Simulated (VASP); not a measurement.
# SnO (P4/mmm) in VASP: single point with PBE

Aim: the single point of SnO with PBE.

Program: VASP 6.6.1. These are calculated values, not measurements. Logs are shortened: lines on timing, memory, paths and dates and some standing lists are left out, and cuts for length are marked.

## Step 1: The cell of the first run

Symmetry: P4/mmm, No. 123, tetragonal system. The conventional cell has a = 3.103 Å, b = 3.103 Å, c = 3.070 Å, α = 90.00°, β = 90.00°, γ = 90.00°. Within 3.5 Å of Sn (site symmetry 4/mmm) lie 8 O at 2.68 Å and 6 Sn at 3.07 to 3.10 Å. Within 3.5 Å of O (site symmetry 4/mmm) lie 8 Sn at 2.68 Å and 6 O at 3.07 to 3.10 Å.

## Step 2: Single point, PBE (uniaxial z strain -1.1%)

Input file INCAR:

```
SYSTEM = SnO
ALGO = Normal
EDIFF = 1E-6
ENCUT = 600
GGA = PE
GGA_COMPAT = .False.
ISIF = 2
ISMEAR = -1
LASPH = .True.
LCHARG = .False.
LREAL = .False.
LWAVE = .False.
NBANDS = 17
NELM = 120
PREC = Accurate
SIGMA = 0.02
```

Input file KPOINTS:

```
k-points
0
Gamma
  8 8 8
  0 0 0
```

Input file POSCAR:

```
SnO
1.0
    3.1034067830      0.0000000000      0.0000000000
    0.0000000000      3.1034067830      0.0000000000
    0.0000000000      0.0000000000      3.0695796491
Sn O
1 1
Direct
    0.0000000000      0.0000000000      0.0000000000
    0.5000000000      0.5000000000      0.5000000000
```

Potentials or basis: VASP PAW PBE potentials, release 64 (Sn_d, O).

On the command line:

```
$ cat potpaw_PBE.64/Sn_d/POTCAR potpaw_PBE.64/O/POTCAR > POTCAR
$ mpirun -np 1 vasp_std > vasp.out
```

OUTCAR:

```text
SYSTEM = SnO
   EDIFF = 1E-6
   ENCUT = 600
   GGA = PE
   ISIF = 2
   ISMEAR = -1
   LASPH = .True.
   LREAL = .False.
   NELM = 120
   PREC = Accurate

 ion  position               nearest neighbor table
   1  0.000  0.000  0.000-   2 2.68   2 2.68   2 2.68   2 2.68   2 2.68   2 2.68   2 2.68   2 2.68

   2  0.500  0.500  0.500-   1 2.68   1 2.68   1 2.68   1 2.68   1 2.68   1 2.68   1 2.68   1 2.68

  LATTYP: Found a simple tetragonal cell.
 ALAT       =     3.1034067830
 C/A-ratio  =     0.9891000000

  Lattice vectors:

 A1 = (   3.1034067830,   0.0000000000,   0.0000000000)
 A2 = (   0.0000000000,   3.1034067830,   0.0000000000)
 A3 = (   0.0000000000,   0.0000000000,   3.0695796491)

Analysis of symmetry for initial positions (statically):
=====================================================================
 Subroutine PRICEL returns:
 Original cell was already a primitive cell.

 Routine SETGRP: Setting up the symmetry group for a
 simple tetragonal supercell.

 Subroutine GETGRP returns: Found 16 space group operations
 (whereof 16 operations were pure point group operations)
 out of a pool of 16 trial point group operations.

The static configuration has the point symmetry D_4h.

Analysis of symmetry for dynamics (positions and initial velocities):
=====================================================================
 Subroutine PRICEL returns:
 Original cell was already a primitive cell.

 Routine SETGRP: Setting up the symmetry group for a
 simple tetragonal supercell.

 Subroutine GETGRP returns: Found 16 space group operations
 (whereof 16 operations were pure point group operations)
 out of a pool of 16 trial point group operations.

The dynamic configuration has the point symmetry D_4h.

 Subroutine INISYM returns: Found 16 space group operations
 (whereof 16 operations are pure point group operations),
 and found     1 'primitive' translations

----------------------------------------------------------------------------------------

                                     Primitive cell

  volume of cell :      29.5635

  direct lattice vectors                    reciprocal lattice vectors
     3.103406783  0.000000000  0.000000000     0.322226530  0.000000000  0.000000000
     0.000000000  3.103406783  0.000000000     0.000000000  0.322226530  0.000000000
     0.000000000  0.000000000  3.069579649     0.000000000  0.000000000  0.325777505

  length of vectors
     3.103406783  3.103406783  3.069579649     0.322226530  0.322226530  0.325777505

  position of ions in fractional coordinates (direct lattice)
     0.000000000  0.000000000  0.000000000
     0.500000000  0.500000000  0.500000000

  ion indices of the primitive-cell ions
   primitive index   ion index
                 1           1
                 2           2

----------------------------------------------------------------------------------------

 KPOINTS: k-points

Automatic generation of k-mesh.
 Grid dimensions read from file:
 generate k-points for:    8    8    8

 Generating k-lattice:

  Cartesian coordinates                     Fractional coordinates (reciprocal lattice)
     0.040278316  0.000000000  0.000000000     0.125000000  0.000000000  0.000000000
     0.000000000  0.040278316  0.000000000     0.000000000  0.125000000  0.000000000
     0.000000000  0.000000000  0.040722188     0.000000000  0.000000000  0.125000000

  Length of vectors
     0.040278316  0.040278316  0.040722188

  Shift w.r.t. Gamma in fractional coordinates (k-lattice)
     0.000000000  0.000000000  0.000000000

 Subroutine IBZKPT returns following result:
 ===========================================

 Found     75 irreducible k-points:

 Following reciprocal coordinates:
            Coordinates               Weight
  0.000000  0.000000  0.000000      1.000000
  0.125000  0.000000  0.000000      4.000000
  0.250000  0.000000  0.000000      4.000000
  0.375000  0.000000  0.000000      4.000000
  0.500000  0.000000  0.000000      2.000000
  0.125000  0.125000  0.000000      4.000000
[... 16 lines left out ...]
  0.375000  0.125000  0.125000     16.000000
  0.500000  0.125000  0.125000      8.000000
 [... further k-points ...]
   k-points           NKPTS =     75   k-points in BZ     NKDIM =     75   number of bands    NBANDS=     17
   number of dos      NEDOS =    301   number of ions     NIONS =      2
   total plane-waves  NPLWV =  21952
   dimension x,y,z NGX =    28 NGY =   28 NGZ =   28
   dimension x,y,z NGXF=    56 NGYF=   56 NGZF=   56
   ions per type =               1   1
   NGX,Y,Z   is equivalent  to a cutoff of  15.00, 15.00, 15.16 a.u.
   NGXF,Y,Z  is equivalent  to a cutoff of  30.00, 30.00, 30.33 a.u.
 SYSTEM =  SnO
   PREC   = accura    normal or accurate (medium, high low for compatibility)
   ISTART =      0    job   : 0-new  1-cont  2-samecut
   ICHARG =      2    charge: 1-file 2-atom 10-const
   ISPIN  =      1    spin polarized calculation?
   LNONCOLLINEAR =      F non collinear calculations
   LSORBIT =      F    spin-orbit coupling
   LASPH  =      T    aspherical Exc in radial PAW
   ENCUT  =  600.0 eV  44.10 Ry    6.64 a.u.   6.20  6.20  6.13*2*pi/ulx,y,z
   NELM   =    120;   NELMIN=  2; NELMDL= -5     # of ELM steps
   EDIFF  = 0.1E-05   stopping-criterion for ELM
   LREAL  =      F    real-space projection
   EDIFFG = 0.1E-04   stopping-criterion for IOM
   NSW    =      0    number of steps for IOM
   IBRION =     -1    ionic relax: 0-MD 1-quasi-New 2-CG
   NFREE  =      0    steps in history (QN), initial steepest desc. (CG)
   ISIF   =      2    stress and relaxation
   ISYM   =      2    0-nonsym 1-usesym 2-fastsym
   POTIM  = 0.5000    time-step for ionic-motion
   TEBEG  =    0.0;   TEEND  =   0.0 temperature during run
   PSTRESS=    0.0 pullay stress
   NELECT =      20.0000    total number of electrons
   NUPDOWN=      -1.0000    fix difference up-down
   EMIN   =  10.00;   EMAX   =-10.00  energy-range for DOS
   EFERMI =   0.00;   METHOD = LEGACY
   ISMEAR =    -1;   SIGMA  =   0.02  broadening in eV -4-tet -1-fermi 0-gaus
   EFERMI_NEDOS =   21; number of points for ismear=-14 and -15
   IALGO  =     38    algorithm
   IMIX   =      4    mixing-type and parameters
     AMIX     =   0.40;   BMIX     =  1.00
     AMIX_MAG =   1.60;   BMIX_MAG =  1.00
  volume/ion in A,a.u.               =      14.78        99.75
  Fermi-wavevector in a.u.,A,eV,Ry     =   1.437141  2.715803 28.101124  2.065374
  Thomas-Fermi vector in A             =   2.556252
   LORBIT       =      0    0 simple, 1 ext, 2 COOP (PROOUT), +10 PAW based schemes
   GGA     = PE    functional components
   LHFCALC =     F    Hartree Fock is set to
   AEXX    =    0.0000 exact exchange contribution
   IVDW    =     0    specifies the selected vdW correction
   LEPSILON=     F    determine dielectric tensor
   LRPA    =     F    only Hartree local field effects (RPA)
 non-spin polarized calculation
  energy-cutoff  :      600.00
  volume of cell :       29.56
 maximum number of plane-waves:      1004
 NGX is ok and might be reduce to    28

 number of electron      19.9999997 magnetization

 Free energy of the ion-electron system (eV)
  ---------------------------------------------------
  ext. energy  EPLUGINS =         0.00000000
  ---------------------------------------------------
  free energy    TOTEN  =        -9.81827410 eV

  energy without entropy =       -9.81746620  energy(sigma->0) =       -9.81787015

 E-fermi :   8.6762     XC(G=0): -11.4676

 val. band max:        8.6558391362   @ k =   0.1250   0.0000   0.5000
 cond. band min:       8.6766719013   @ k =   0.1250   0.0000   0.5000
 fundamental gap:      0.0208327651
 Fermi energy:         8.6761738013

 k-point     1 :       0.0000    0.0000    0.0000
  band No.  band energies     occupation
      1     -13.2055      2.00000
      2     -13.1915      2.00000
      3     -12.8129      2.00000
      4     -12.8068      2.00000
      5     -12.8068      2.00000
      6      -9.6295      2.00000
[... 9 lines left out ...]
     16      28.0448      0.00000
     17      28.2169      0.00000

 k-point     2 :       0.1250    0.0000    0.0000
  band No.  band energies     occupation
      1     -13.2004      2.00000
      2     -13.1544      2.00000
      3     -12.8271      2.00000
      4     -12.8208      2.00000
      5     -12.8057      2.00000
      6      -9.5342      2.00000
[... 9 lines left out ...]
     16      26.2952      0.00000
     17      27.3102      0.00000

 k-point     3 :       0.2500    0.0000    0.0000
  band No.  band energies     occupation
      1     -13.1938      2.00000
      2     -13.0592      2.00000
      3     -12.8611      2.00000
      4     -12.8543      2.00000
      5     -12.8028      2.00000
      6      -9.2884      2.00000
[... 9 lines left out ...]
     16      23.7526      0.00000
     17      26.4623      0.00000

 k-point     4 :       0.3750    0.0000    0.0000
  band No.  band energies     occupation
      1     -13.1876      2.00000
      2     -12.9634      2.00000
      3     -12.8948      2.00000
      4     -12.8875      2.00000
      5     -12.8000      2.00000
      6      -9.0160      2.00000
[... 9 lines left out ...]
     16      23.9627      0.00000
     17      26.2632      0.00000
[... 343 lines left out ...]
      1     -13.1296      2.00000
      2     -13.0314      2.00000
      3     -12.8889      2.00000
      4     -12.8719      2.00000
      5     -12.8326      2.00000
      6      -9.1002      2.00000
[... 9 lines left out ...]
     16      23.6392      0.00000
     17      24.3297      0.00000

 k-point    23 :       0.3750    0.1250    0.1250
  band No.  band energies     occupation
      1     -13.1237      2.00000
      2     -12.9338      2.00000
      3     -12.9306      2.00000
      4     -12.9073      2.00000
      5     -12.8286      2.00000
      6      -8.8383      2.00000
[... 9 lines left out ...]
     16      23.3939      0.00000
     17      25.3861      0.00000

 k-point    24 :       0.5000    0.1250    0.1250
  band No.  band energies     occupation
      1     -13.1212      2.00000
      2     -12.9486      2.00000
      3     -12.9218      2.00000
      4     -12.8923      2.00000
      5     -12.8268      2.00000
      6      -8.7224      2.00000
[... 9 lines left out ...]
     16      23.0391      0.00000
     17      26.9927      0.00000

 [... further k-points ...]
[... 5 lines left out ...]
  --------------------------------------------------------------------------------------
  -------------------------------------------------------------------------------------
  Total        0.6922578      0.6922578      0.8820605      0.0000000     -0.0000000      0.0000000
  in kB       37.5164844     37.5164844     47.8027215      0.0000000     -0.0000000      0.0000000
  external PRESSURE =      40.9452301 kB  Pullay stress =       0.0000000 kB

 VOLUME and BASIS-vectors are now :
 -----------------------------------------------------------------------------
  energy-cutoff  :      600.00
  volume of cell :       29.56
      direct lattice vectors                 reciprocal lattice vectors
     3.103406783  0.000000000  0.000000000     0.322226530  0.000000000  0.000000000
     0.000000000  3.103406783  0.000000000     0.000000000  0.322226530  0.000000000
     0.000000000  0.000000000  3.069579649     0.000000000  0.000000000  0.325777505

 POSITION                                       TOTAL-FORCE (eV/Angst)
 -----------------------------------------------------------------------------------
      0.00000      0.00000      0.00000         0.000000      0.000000      0.000000
      1.55170      1.55170      1.53479         0.000000      0.000000      0.000000
 -----------------------------------------------------------------------------------
    total drift:                               -0.000000      0.000000      0.000000

  FREE ENERGIE OF THE ION-ELECTRON SYSTEM (eV)
  ---------------------------------------------------
  free  energy   TOTEN  =        -9.8182740978 eV

  energy  without entropy=       -9.8174662046  energy(sigma->0) =       -9.81787015
```

It took 76 s on 1 thread of Intel Xeon (Emerald Rapids), shared host; peak memory 0.18 GiB.

What came out:

- Free energy: -9.8183 eV
- Pressure: 4.1 GPa
- Band gap on the k mesh: zero (bands 10 and 11 overlap by 0.28 eV)

Caveat: the cell differs from its parent crystal (uniaxial z strain -1.1%); the cell stands under pressure; the structure was generated, so it needn't be the stable form of SnO; semilocal functionals underestimate gaps, and a narrow one can read as zero; spin-orbit coupling is left out, which moves the levels of the heavy elements.

The gap in the log of VASP goes by the Fermi energy; the results here count the filled bands.